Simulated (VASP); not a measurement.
Input of a VASP 6.6.1 run:

Contents of POSCAR:

```
Ni
1.0
    0.0000000000      1.7047240000      1.7047240000
    1.7047240000      0.0000000000      1.7047240000
    1.7047240000      1.7047240000      0.0000000000
Ni
1
Direct
    0.0000000000      0.0000000000      0.0000000000
```

INCAR.step1

```
SYSTEM = Ni
ALGO = Normal
EDIFF = 1E-4
ENCUT = 600
GGA = PE
ISMEAR = 1
ISYM = 0
LASPH = .True.
LCHARG = .False.
LREAL = .False.
LWAVE = .True.
NELM = 60
PREC = Accurate
SIGMA = 0.0173
```

Contents of INCAR.step2:

```
SYSTEM = Ni
ALGO = Normal
EDIFF = 1E-6
EDIFFG = -0.01
ENCUT = 600
IBRION = 2
ISIF = 3
ISMEAR = 1
ISTART = 1
ISYM = 0
LASPH = .True.
LCHARG = .False.
LMIXTAU = .True.
LREAL = .False.
LWAVE = .False.
METAGGA = R2SCAN
NELM = 60
NSW = 60
PREC = Accurate
SIGMA = 0.0173
```

File KPOINTS:

```
k-points
0
Gamma
  9 9 9
  0 0 0
```

Potentials or basis: VASP PAW PBE potentials, release 64 (Ni).

Launch:

```sh
$ cat potpaw_PBE.64/Ni/POTCAR > POTCAR
$ cp INCAR.step1 INCAR
$ mpirun -np 1 vasp_std > vasp.out
$ cp INCAR.step2 INCAR
$ mpirun -np 1 vasp_std > vasp.out
```

Question: Predict the relaxed cell.

Answer: a = 2.449 Å, b = 2.449 Å, c = 2.449 Å, α = 60.00°, β = 60.00°, γ = 60.00°.

Question: What does it give for the band gap on the k mesh?

Answer: Zero (band 5 reaches 9.77 eV, above the bottom of band 6 at 8.69 eV).

Final structure:
```xyz
1
Lattice="0.0000 1.7317 1.7317 1.7317 0.0000 1.7317 1.7317 1.7317 0.0000" Properties=species:S:1:pos:R:3 pbc="T T T"
Ni    0.0000    1.7317    1.7317
```

Caveat: the run has no spin polarisation. Spin polarisation is off, so any magnetic state and its effect on volume and gap are missing.

The r2SCAN cell relaxation behind this needed 2.6 min on one MPI rank of Intel Xeon 6975P-C (Granite Rapids). The host was shared with other jobs, which can slow a run.
